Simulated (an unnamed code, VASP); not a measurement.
InSe2 in VASP and in the unnamed code

```
CELL_PARAMETERS angstrom
3.83262 0.00000 0.00000
0.00000 3.83262 0.00000
0.00000 0.00000 9.33914
ATOMIC_POSITIONS crystal
In 0.01381 0.50000 0.70513
In 0.51381 0.00000 0.29487
Se 0.01123 0.50000 0.36700
Se 0.51123 0.00000 0.63300
Se 0.96869 0.00000 0.99229
Se 0.46869 0.50000 0.00771
```

Change from the starting cell: mode 1 frozen in at -0.072 Å and mode 2 at -0.120 Å (largest displacements).

Alike in both runs: task single point; functional PBEsol; k mesh 10 × 10 × 4; occupations gaussian, width 0.15 eV; no spin polarisation.

```csv
,VASP,unnamed code
version,VASP 6.6.1,unnamed code
potentials or method,"VASP PAW PBE potentials, release 64 (In_d, Se)","scalar-relativistic, plane waves, PAW"
plane-wave cutoff (eV),500,420
valence electrons in the cell,50,90
```

VASP gave:

```
gap on the k mesh at the Fermi level (eV)                     : none
pressure (GPa)                                                : 0.1
traceless stress, the component that is largest in VASP (GPa) : -0.49
rms of the force components (eV/Å)                            : 0.009
```

Question: Which values does the unnamed code return?

Answer: gap on the k mesh at the Fermi level (eV): none; pressure (GPa): 0.0; traceless stress, the component that is largest in VASP (GPa): -0.52; rms of the force components (eV/Å): 0.010.

VASP's potentials were made for PBE, not for PBEsol, and the unnamed code warns of the same on its side. Atom by atom the forces differ by 0.001 eV/Å (rms over components). A gap of «none» marks a metal or a gap that the smearing closes. With one functional, cell and mesh, what is left measures potentials, basis and numerics. VASP's potentials hold 50 valence electrons a cell and the unnamed code's 90, so a difference there can come from the potentials and not from the codes.

How long it took:

|  | VASP | unnamed code |
| --- | --- | --- |
| wall time | not given | 24 s |
| run on | 1 core | 4 threads |
| processor | virtual AMD Turin | Arm Neoverse V2 |
| launch command | `mpirun -np 1 vasp_std > vasp.out` | `dft run input.yaml --threads 4 --pin off --max-ram 8192MiB --backend cpu --events-out ev --progress --plain --runs-dir out` |

Each run was timed once on a host shared with other jobs, which can slow it. A time includes anything else that the run computed. The unnamed code was a development build. These times show the scale of the cost.
